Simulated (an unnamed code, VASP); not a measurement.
Ba3CaNi: VASP beside the unnamed code

```
CELL_PARAMETERS angstrom
5.23007 0.00000 0.00000
0.00000 5.23007 0.00000
0.00000 0.00000 5.23007
ATOMIC_POSITIONS crystal
Ba 0.00000 0.50000 0.50000
Ba 0.50000 0.00000 0.50000
Ba 0.50000 0.50000 0.00000
Ca 0.50000 0.50000 0.50000
Ni 0.00000 0.00000 0.00000
```

Alike in both runs: task relaxation of cell and atoms; functional PBE; k mesh 4 × 4 × 4; occupations gaussian, width 0.1 eV; no spin polarisation.

|  | VASP | unnamed code |
| --- | --- | --- |
| version | VASP 6.6.1 | unnamed code |
| potentials or method | VASP PAW PBE potentials, release 64 (Ba_sv, Ca_sv, Ni) | scalar-relativistic, plane waves, PAW |
| plane-wave cutoff (eV) | 600 | 420 |
| valence electrons in the cell | 50 | 58 |

```csv
,VASP,unnamed code,unnamed code less VASP
"gap on the k mesh at the Fermi level, each at its own relaxed structure (eV)",none,none,-
relaxed volume (Å³/atom),56.89,55.63,-1.261
relaxed length of the cell vector where the two differ most in proportion (Å),6.577,6.528,-0.0490
```

A gap of «none» marks a metal or a gap that the smearing closes. VASP's potentials hold 50 valence electrons a cell and the unnamed code's 58, so a difference there can come from the potentials and not from the codes.

Neither program's run includes spin-orbit coupling. Noted on VASP's run: the volume moved by over 15 %.

How long it took:

|  | VASP | unnamed code |
| --- | --- | --- |
| wall time | not given | 69 s |
| run on | 1 core | 1 thread |
| processor | AMD EPYC 9R45 (Zen 5) | Arm Neoverse V1 |
| launch command | `mpirun -np 1 vasp_std > vasp.out` | `dft run input.yaml --threads 1 --pin off --max-ram 2560MiB --backend cpu --events-out ev --progress --plain --runs-dir out` |

Each run was timed once on a host shared with other jobs, which can slow it. The unnamed code's time covers its whole relaxation, of 10 steps. The unnamed code was a development build.
